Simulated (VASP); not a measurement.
A run of VASP 6.6.1 is set up as follows.

Contents of INCAR:

```
SYSTEM = Nb2S2N
PREC     = Accurate       ! precision mode
ENCUT    = 520            ! plane-wave cutoff, eV
EDIFF    = 1E-7           ! SCF threshold, eV
ISMEAR   = 0              ! smearing method
SIGMA    = 0.1            ! smearing width, eV
LREAL    = .False.        ! projectors in reciprocal space
LASPH    = .True.         ! aspherical terms in the spheres
NELM     = 100            ! most SCF steps
ALGO     = Normal         ! electronic algorithm
ISIF     = 2              ! what is computed and relaxed
LWAVE    = .False.        ! write WAVECAR
LCHARG   = .False.        ! write CHGCAR
LDIPOL   = .True.       
IDIPOL   = 3            
DIPOL    = 0.5 0.5 0.471
GGA      = PE             ! functional
IVDW     = 12             ! dispersion correction
NBANDS   = 30             ! bands
```

KPOINTS

```
Automatic mesh
0
Gamma
  15 15 1
  0 0 0
```

The input POSCAR:

```
Nb2S2N
1.0
    3.1325495465      0.0000000000      0.0000000000
   -1.5662747733      2.7128674859      0.0000000000
    0.0000000000      0.0000000000     36.1122373112
Nb N S
2 1 2
Direct
    0.3333333333      0.6666666667      0.5068827971
    0.6666666667      0.3333333333      0.4346263015
    0.0000000000      0.0000000000      0.4707545493
    0.0000000000      0.0000000000      0.5527952377
    0.0000000000      0.0000000000      0.3887138609
```

Potentials or basis: VASP PAW PBE potentials, release 64 (Nb_sv, N, S).

Command:

```sh
$ cat potpaw_PBE.64/Nb_sv/POTCAR potpaw_PBE.64/N/POTCAR potpaw_PBE.64/S/POTCAR > POTCAR
$ mpirun -np 1 vasp_std > vasp.out
```

Estimate the largest force.

0.130 eV/Å.

Predict the dispersion energy per atom.

-0.388 eV.

Forces in eV/Å, atoms in the order of the input:
```
Nb   0.000  0.000  0.130
Nb   0.000  0.000 -0.130
N    0.000  0.000  0.000
S    0.000  0.000 -0.070
S    0.000  0.000  0.070
```

The PBE+D3(BJ) single point behind this (5 atoms in its input) took 5.8 min on one MPI rank of AMD EPYC 7R13 (Zen 3). The host was shared with other jobs.
